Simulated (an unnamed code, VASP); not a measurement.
## One calculation of InP, two programs

The input INCAR:

```
SYSTEM = InP
  PREC = Accurate
  ENCUT = 520
  EDIFF = 1E-6
  ISMEAR = 0
  SIGMA = 0.1
  LREAL = .FALSE.
  LASPH = .TRUE.
  NELM = 80
  ALGO = Normal
  ISIF = 2
  LWAVE = .FALSE.
  LCHARG = .FALSE.
  GGA = PE
  NBANDS = 26
```

Contents of KPOINTS:

```
Automatic mesh
0
G
  6 4 4
  0 0 0
```

Contents of POSCAR:

```
InP
1.0
    3.2394926505      0.0000000000      0.0000000000
    0.0000000000      5.4399355777      0.0000000000
    0.0000000000      0.0000000000      5.5562925571
In P
2 2
Direct
    0.2500000000      0.5000000000      0.2610461464
    0.7500000000      0.5000000000      0.7389538536
    0.7500000000      0.0000000000      0.8666463206
    0.2500000000      0.0000000000      0.1333536794
```

Input for the unnamed code:

```yaml
crystal:
  lattice:
    - [3.2394926505, 0.0, 0.0]
    - [0.0, 5.4399355777, 0.0]
    - [0.0, 0.0, 5.5562925571]
  atoms:
    - { symbol: In, position: [0.25, 0.5, 0.2610461464] }
    - { symbol: In, position: [0.75, 0.5, 0.7389538536] }
    - { symbol: P, position: [0.75, 0.0, 0.8666463206] }
    - { symbol: P, position: [0.25, 0.0, 0.1333536794] }
basis:
  ecutwfc: 420
kpoints:
  mp_grid: { grid: [6, 4, 4] }
hamiltonian:
  xc: pbe
scf:
  occupations: { method: gaussian, width: 0.1 }
  lower_state_search: "off"
output:
  forces: true
  stress: true
  eigenvalues: true
```

Change from the starting cell: the structure that the rattled cell fell into.

Alike in both runs: task single point; functional PBE; k mesh 6 × 4 × 4; occupations gaussian, width 0.1 eV; no spin polarisation.

```csv
,VASP,unnamed code
version,VASP 6.6.1,unnamed code
potentials or method,"VASP PAW PBE potentials, release 64 (In_d, P)","scalar-relativistic, plane waves, PAW"
plane-wave cutoff (eV),520,420
valence electrons in the cell,36,36
```

```csv
,VASP,unnamed code,unnamed code less VASP
gap on the k mesh at the Fermi level (eV),none,none,-
pressure (GPa),0.0,0.1,+0.12
"traceless stress, the component that is largest in VASP (GPa)",0.40,0.47,+0.072
rms of the force components (eV/Å),0.024,0.034,+0.0097
```

Atom by atom the forces differ by 0.027 eV/Å (rms over components). A gap of «none» marks a metal or a gap that the smearing closes.

How long it took:

- unnamed code: 3.9 s of wall time on 1 thread of an AMD EPYC 7R43 (Zen 3), started by `dft run input.yaml --threads 1 --pin off --max-ram 2560MiB --backend cpu --events-out ev --progress --plain --runs-dir out`.

Each time is that of a single run on a shared host, so it is rough. A run may also have computed things that aren't shown. The unnamed code was a development build.
